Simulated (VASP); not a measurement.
# InAs (I-4m2) in VASP: a series of runs, part 2 of 2

VASP 6.6.1. Earlier steps stand in the parts before.

### Step 3. Single point, PBEsol (strained cell)

Input file INCAR:

```
SYSTEM = InAs
ALGO = Normal ; EDIFF = 1E-6
ENCUT = 500 ; GGA = PS
GGA_COMPAT = .FALSE. ; ISIF = 2
ISMEAR = 0 ; LASPH = .TRUE.
LCHARG = .FALSE. ; LREAL = .FALSE.
LWAVE = .FALSE. ; NBANDS = 16
NELM = 120 ; PREC = Accurate
SIGMA = 0.1
```

Input file KPOINTS:

```
k-points
0
G
  10 10 10
  0 0 0
```

Input file POSCAR:

```
InAs
1.0
    0.0000000000      3.0132510319      3.0773277065
    3.0132510319      0.0000000000      3.0773277065
    3.0132510319      3.0132510319      0.0000000000
In As
1 1
Direct
    0.0000000000      0.0000000000      0.0000000000
    0.2500000000      0.2500000000      0.2500000000
```

Potentials or basis: VASP PAW PBE potentials, release 64 (In_d, As).

Command:

```
$ cat potpaw_PBE.64/In_d/POTCAR potpaw_PBE.64/As/POTCAR > POTCAR
$ mpirun -np 1 vasp_std > vasp.out
```

OUTCAR:

```text
SYSTEM = InAs
   EDIFF = 1E-6
   ENCUT = 500
   GGA = PS
   ISIF = 2
   ISMEAR = 0
   LASPH = .TRUE.
   LREAL = .FALSE.
   NELM = 120
   PREC = Accurate

 ion  position               nearest neighbor table
   1  0.000  0.000  0.000-   2 2.63   2 2.63   2 2.63   2 2.63
   2  0.250  0.250  0.250-   1 2.63   1 2.63   1 2.63   1 2.63

  LATTYP: Found a body centered tetragonal cell.
 ALAT       =     4.2613804761
 C/A-ratio  =     1.4442867628

  Lattice vectors:

 A1 = (  -3.0132510319,   0.0000000000,   3.0773277065)
 A2 = (   3.0132510319,   0.0000000000,   3.0773277065)
 A3 = (   0.0000000000,   3.0132510319,  -3.0773277065)

Analysis of symmetry for initial positions (statically):
=====================================================================
 Subroutine PRICEL returns:
 Original cell was already a primitive cell.

 Routine SETGRP: Setting up the symmetry group for a
 body centered tetragonal supercell.

 Subroutine GETGRP returns: Found  8 space group operations
 (whereof  8 operations were pure point group operations)
 out of a pool of 16 trial point group operations.

The static configuration has the point symmetry D_2d.

Analysis of symmetry for dynamics (positions and initial velocities):
=====================================================================
 Subroutine PRICEL returns:
 Original cell was already a primitive cell.

 Routine SETGRP: Setting up the symmetry group for a
 body centered tetragonal supercell.

 Subroutine GETGRP returns: Found  8 space group operations
 (whereof  8 operations were pure point group operations)
 out of a pool of 16 trial point group operations.

The dynamic configuration has the point symmetry D_2d.

 Subroutine INISYM returns: Found  8 space group operations
 (whereof  8 operations are pure point group operations),
 and found     1 'primitive' translations

----------------------------------------------------------------------------------------

                                     Primitive cell

  volume of cell :      55.8823

  direct lattice vectors                    reciprocal lattice vectors
     0.000000000  3.013251032  3.077327707    -0.165933736  0.165933736  0.162478633
     3.013251032  0.000000000  3.077327707     0.165933736 -0.165933736  0.162478633
     3.013251032  3.013251032  0.000000000     0.165933736  0.165933736 -0.162478633

  length of vectors
     4.306927860  4.306927860  4.261380476     0.285424798  0.285424798  0.285424798

  position of ions in fractional coordinates (direct lattice)
     0.000000000  0.000000000  0.000000000
     0.250000000  0.250000000  0.250000000

  ion indices of the primitive-cell ions
   primitive index   ion index
                 1           1
                 2           2

----------------------------------------------------------------------------------------

 KPOINTS: k-points

Automatic generation of k-mesh.
 Grid dimensions read from file:
 generate k-points for:   10   10   10

 Generating k-lattice:

  Cartesian coordinates                     Fractional coordinates (reciprocal lattice)
    -0.016593374  0.016593374  0.016247863     0.100000000  0.000000000  0.000000000
     0.016593374 -0.016593374  0.016247863     0.000000000  0.100000000  0.000000000
     0.016593374  0.016593374 -0.016247863     0.000000000  0.000000000  0.100000000

  Length of vectors
     0.028542480  0.028542480  0.028542480

  Shift w.r.t. Gamma in fractional coordinates (k-lattice)
     0.000000000  0.000000000  0.000000000

 Subroutine IBZKPT returns following result:
 ===========================================

 Found    102 irreducible k-points:

 Following reciprocal coordinates:
            Coordinates               Weight
  0.000000  0.000000  0.000000      1.000000
  0.100000 -0.000000  0.000000      8.000000
  0.200000 -0.000000  0.000000      8.000000
  0.300000 -0.000000  0.000000      8.000000
  0.400000 -0.000000  0.000000      8.000000
  0.500000 -0.000000  0.000000      4.000000
[... 16 lines left out ...]
  0.300000  0.300000  0.000000      2.000000
  0.400000  0.300000  0.000000      8.000000
 [... further k-points ...]
   k-points           NKPTS =    102   k-points in BZ     NKDIM =    102   number of bands    NBANDS=     16
   number of dos      NEDOS =    301   number of ions     NIONS =      2
   total plane-waves  NPLWV =  32768
   dimension x,y,z NGX =    32 NGY =   32 NGZ =   32
   dimension x,y,z NGXF=    64 NGYF=   64 NGZF=   64
   ions per type =               1   1
   NGX,Y,Z   is equivalent  to a cutoff of  12.35, 12.35, 12.48 a.u.
   NGXF,Y,Z  is equivalent  to a cutoff of  24.70, 24.70, 24.97 a.u.
 SYSTEM =  InAs
   PREC   = accura    normal or accurate (medium, high low for compatibility)
   ISTART =      0    job   : 0-new  1-cont  2-samecut
   ICHARG =      2    charge: 1-file 2-atom 10-const
   ISPIN  =      1    spin polarized calculation?
   LNONCOLLINEAR =      F non collinear calculations
   LSORBIT =      F    spin-orbit coupling
   LASPH  =      T    aspherical Exc in radial PAW
   ENCUT  =  500.0 eV  36.75 Ry    6.06 a.u.   7.85  7.85  7.77*2*pi/ulx,y,z
   NELM   =    120;   NELMIN=  2; NELMDL= -5     # of ELM steps
   EDIFF  = 0.1E-05   stopping-criterion for ELM
   LREAL  =      F    real-space projection
   EDIFFG = 0.1E-04   stopping-criterion for IOM
   NSW    =      0    number of steps for IOM
   IBRION =     -1    ionic relax: 0-MD 1-quasi-New 2-CG
   NFREE  =      0    steps in history (QN), initial steepest desc. (CG)
   ISIF   =      2    stress and relaxation
   ISYM   =      2    0-nonsym 1-usesym 2-fastsym
   POTIM  = 0.5000    time-step for ionic-motion
   TEBEG  =    0.0;   TEEND  =   0.0 temperature during run
   PSTRESS=    0.0 pullay stress
   NELECT =      18.0000    total number of electrons
   NUPDOWN=      -1.0000    fix difference up-down
   EMIN   =  10.00;   EMAX   =-10.00  energy-range for DOS
   EFERMI =   0.00;   METHOD = LEGACY
   ISMEAR =     0;   SIGMA  =   0.10  broadening in eV -4-tet -1-fermi 0-gaus
   EFERMI_NEDOS =   21; number of points for ismear=-14 and -15
   IALGO  =     38    algorithm
   IMIX   =      4    mixing-type and parameters
     AMIX     =   0.40;   BMIX     =  1.00
     AMIX_MAG =   1.60;   BMIX_MAG =  1.00
  volume/ion in A,a.u.               =      27.94       188.56
  Fermi-wavevector in a.u.,A,eV,Ry     =   1.122210  2.120670 17.134575  1.259356
  Thomas-Fermi vector in A             =   2.258869
   LORBIT       =      0    0 simple, 1 ext, 2 COOP (PROOUT), +10 PAW based schemes
   GGA     = PS    functional components
   LHFCALC =     F    Hartree Fock is set to
   AEXX    =    0.0000 exact exchange contribution
   IVDW    =     0    specifies the selected vdW correction
   LEPSILON=     F    determine dielectric tensor
   LRPA    =     F    only Hartree local field effects (RPA)
 non-spin polarized calculation
 Gauss-broadening in eV      SIGMA  =   0.10
  energy-cutoff  :      500.00
  volume of cell :       55.88
 maximum number of plane-waves:      1433
   NGX = 15   NGY = 15   NGZ = 15

 number of electron      17.9999993 magnetization

 Free energy of the ion-electron system (eV)
  ---------------------------------------------------
  ext. energy  EPLUGINS =         0.00000000
  ---------------------------------------------------
  free energy    TOTEN  =        -8.48693695 eV

  energy without entropy =       -8.48674225  energy(sigma->0) =       -8.48683960

 E-fermi :   4.3207     XC(G=0):  -9.2375

 val. band max:        4.2982084781   @ k =   0.0000   0.0000   0.0000
 cond. band min:       5.1092191983   @ k =   0.5000  -0.0000   0.0000
 fundamental gap:      0.8110107202
 Fermi energy:         4.3207243267

 k-point     1 :       0.0000    0.0000    0.0000
  band No.  band energies     occupation
      1     -10.0516      2.00000
      2     -10.0442      2.00000
      3     -10.0442      2.00000
      4      -9.9247      2.00000
      5      -9.9223      2.00000
      6      -7.5558      2.00000
[... 8 lines left out ...]
     15      13.7075      0.00000
     16      14.0812      0.00000
[... 419 lines left out ...]
 k-point    24 :       0.4000    0.3000    0.0000
  band No.  band energies     occupation
      1     -10.1931      2.00000
      2      -9.9873      2.00000
      3      -9.9845      2.00000
      4      -9.9457      2.00000
      5      -9.9094      2.00000
      6      -6.1443      2.00000
[... 8 lines left out ...]
     15      15.3602      0.00000
     16      16.1107      0.00000

 [... further k-points ...]

------------------------ aborting loop because EDIFF is reached ----------------------------------------

  FORCE on cell =-STRESS in cart. coord.  units (eV):
  Direction    XX          YY          ZZ          XY          YZ          ZX
  --------------------------------------------------------------------------------------
  -------------------------------------------------------------------------------------
  Total        0.2936129      0.2936129      0.0341149      0.0000000     -0.0000000      0.0000000
  in kB        8.4180481      8.4180481      0.9780932      0.0000000     -0.0000000      0.0000000
  external PRESSURE =       5.9380631 kB  Pullay stress =       0.0000000 kB

 VOLUME and BASIS-vectors are now :
 -----------------------------------------------------------------------------
  energy-cutoff  :      500.00
  volume of cell :       55.88
      direct lattice vectors                 reciprocal lattice vectors
     0.000000000  3.013251032  3.077327707    -0.165933736  0.165933736  0.162478633
     3.013251032  0.000000000  3.077327707     0.165933736 -0.165933736  0.162478633
     3.013251032  3.013251032  0.000000000     0.165933736  0.165933736 -0.162478633

 POSITION                                       TOTAL-FORCE (eV/Angst)
 -----------------------------------------------------------------------------------
      0.00000      0.00000      0.00000        -0.000000     -0.000000     -0.000000
      1.50663      1.50663      1.53866         0.000000      0.000000      0.000000
 -----------------------------------------------------------------------------------
    total drift:                               -0.000000     -0.000000      0.000000

  FREE ENERGIE OF THE ION-ELECTRON SYSTEM (eV)
  ---------------------------------------------------
  free  energy   TOTEN  =        -8.4869369503 eV

  energy  without entropy=       -8.4867422490  energy(sigma->0) =       -8.48683960
```

OSZICAR:

```text
N       E                     dE             d eps       ncg     rms          rms(c)
DAV:   1     0.110252458282E+03    0.11025E+03   -0.80490E+03  3288   0.117E+03
DAV:   2    -0.136542166402E+01   -0.11162E+03   -0.10713E+03  3552   0.288E+02
DAV:   3    -0.859498675421E+01   -0.72296E+01   -0.71806E+01  4208   0.730E+01
DAV:   4    -0.877323122961E+01   -0.17824E+00   -0.17820E+00  4080   0.127E+01
DAV:   5    -0.878115231712E+01   -0.79211E-02   -0.79210E-02  4928   0.228E+00    0.439E+00
DAV:   6    -0.851951910394E+01    0.26163E+00   -0.38321E-01  5160   0.112E+01    0.240E+00
DAV:   7    -0.848814391416E+01    0.31375E-01   -0.10487E-01  4600   0.320E+00    0.679E-01
DAV:   8    -0.848661300167E+01    0.15309E-02   -0.12765E-02  4152   0.127E+00    0.197E-01
DAV:   9    -0.848684867987E+01   -0.23568E-03   -0.87015E-04  4136   0.256E-01    0.109E-01
DAV:  10    -0.848691874498E+01   -0.70065E-04   -0.12484E-04  4872   0.161E-01    0.645E-02
DAV:  11    -0.848693719695E+01   -0.18452E-04   -0.48349E-05  3896   0.972E-02    0.429E-02
DAV:  12    -0.848693695032E+01    0.24662E-06   -0.46110E-06  3736   0.228E-02
   1 F= -.84869370E+01 E0= -.84868396E+01  d E =-.194701E-03
```

stdout:

```text
POSCAR found type information on POSCAR InAs
 POSCAR found :  2 types and       2 ions
 scaLAPACK will be used
 -----------------------------------------------------------------------------
|                                                                             |
|                                                                             |
|     You enforced a specific xc type in the INCAR file but a different       |
|     I HOPE YOU KNOW WHAT YOU ARE DOING!                                     |
|                                                                             |
 -----------------------------------------------------------------------------

 LDA part: xc-table for (Slater+PW92), standard interpolation
 POSCAR, INCAR and KPOINTS ok, starting setup
 FFT: planning ... GRIDC
 FFT: planning ... GRID_SOFT
 FFT: planning ... GRID
 WAVECAR not read
 entering main loop
```

Run time: 60 s. Hardware: 1 thread of Intel Xeon 8481C, shared host; peak memory 0.24 GiB.

What came out:

- Free energy: -8.4869 eV
- Pressure: 0.6 GPa
- Band gap on the k mesh: zero (filled and empty bands touch)

Stress tensor (GPa, compression positive):
```
0.84 0.00 0.00
0.00 0.84 0.00
0.00 0.00 0.10
```

Caveat: the cell differs from its parent crystal (strained cell); semilocal functionals underestimate gaps, and a narrow one can read as zero; the PAW data sets were made with another functional, which shifts forces and pressure a little; spin-orbit coupling is left out, which moves the levels of the heavy elements.

The gap in the log of VASP goes by the Fermi energy; the results here count the filled bands.